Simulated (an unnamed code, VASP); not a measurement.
# Two plane-wave programs on Ag

Contents of POSCAR:

```
Ag
1.0
   -1.7159810308      1.7159810308      1.6751243396
    1.7159810308     -1.7159810308      1.6751243396
    1.7159810308      1.7159810308     -1.6751243396
Ag
1
Direct
    0.0000000000      0.0000000000      0.0000000000
```

The input INCAR.step1:

```
SYSTEM = Ag
ALGO = Normal ; EDIFF = 1E-4
ENCUT = 520 ; GGA = PE
ISMEAR = 0 ; LASPH = .TRUE.
LCHARG = .FALSE. ; LREAL = .FALSE.
LWAVE = .TRUE. ; NBANDS = 12
NELM = 100 ; PREC = Accurate
SIGMA = 0.15
```

INCAR.step2

```
SYSTEM = Ag
ALGO = Normal ; EDIFF = 1E-6
ENCUT = 520 ; ISIF = 2
ISMEAR = 0 ; ISTART = 1
LASPH = .TRUE. ; LCHARG = .FALSE.
LMIXTAU = .TRUE. ; LREAL = .FALSE.
LWAVE = .FALSE. ; METAGGA = R2SCAN
NBANDS = 12 ; NELM = 100
PREC = Accurate ; SIGMA = 0.15
```

The input KPOINTS:

```
k-points
0
G
  26 26 26
  0 0 0
```

Input for the unnamed code:

```yaml
crystal:
  lattice:
    - [-1.7159810308, 1.7159810308, 1.6751243396]
    - [1.7159810308, -1.7159810308, 1.6751243396]
    - [1.7159810308, 1.7159810308, -1.6751243396]
  atoms:
    - { symbol: Ag, position: [0.0, 0.0, 0.0] }
basis:
  ecutwfc: 500
kpoints:
  mp_grid: { grid: [26, 26, 26] }
hamiltonian:
  xc: r2scan
scf:
  occupations: { method: gaussian, width: 0.15 }
output:
  forces: true
  stress: true
  eigenvalues: true
```

Change from the starting cell: strain +0.050 along x and y, +0.025 along z, atoms carried along.

Alike in both runs: task single point; functional r2SCAN; k mesh 26 × 26 × 26; occupations gaussian, width 0.15 eV; no spin polarisation.

|  | VASP | unnamed code |
| --- | --- | --- |
| version | VASP 6.6.1 | unnamed code |
| potentials or method | VASP PAW PBE potentials, release 64 (Ag) | scalar-relativistic, plane waves, PAW |
| plane-wave cutoff (eV) | 520 | 500 |
| valence electrons in the cell | 11 | 19 |

VASP gave:

```
gap on the k mesh at the Fermi level (eV)                     : none
pressure (GPa)                                                : -8.7
traceless stress, the component that is largest in VASP (GPa) : -0.17
```

Task: Estimate the unnamed code's values.

Result: gap on the k mesh at the Fermi level (eV): none; pressure (GPa): -8.8; traceless stress, the component that is largest in VASP (GPa): -0.17.

VASP's potentials were made for PBE, not for r2SCAN. A gap of «none» marks a metal or a gap that the smearing closes. The functional is the same, so the differences come from potentials, cutoffs and numerics. VASP's potentials hold 11 valence electrons a cell and the unnamed code's 19, so a difference there can come from the potentials and not from the codes.

Run times:

- unnamed code: 15 s of wall time on 2 threads of a virtual AMD Turin (Zen 5), started by `dft run input.yaml --threads 2 --pin off --max-ram 5120MiB --backend cpu --events-out ev --progress --plain --runs-dir out`.

Each time is that of a single run on a host shared with other jobs, which can slow it. A run may also have computed things that aren't shown. The unnamed code was a development build. These times show the scale of the cost.
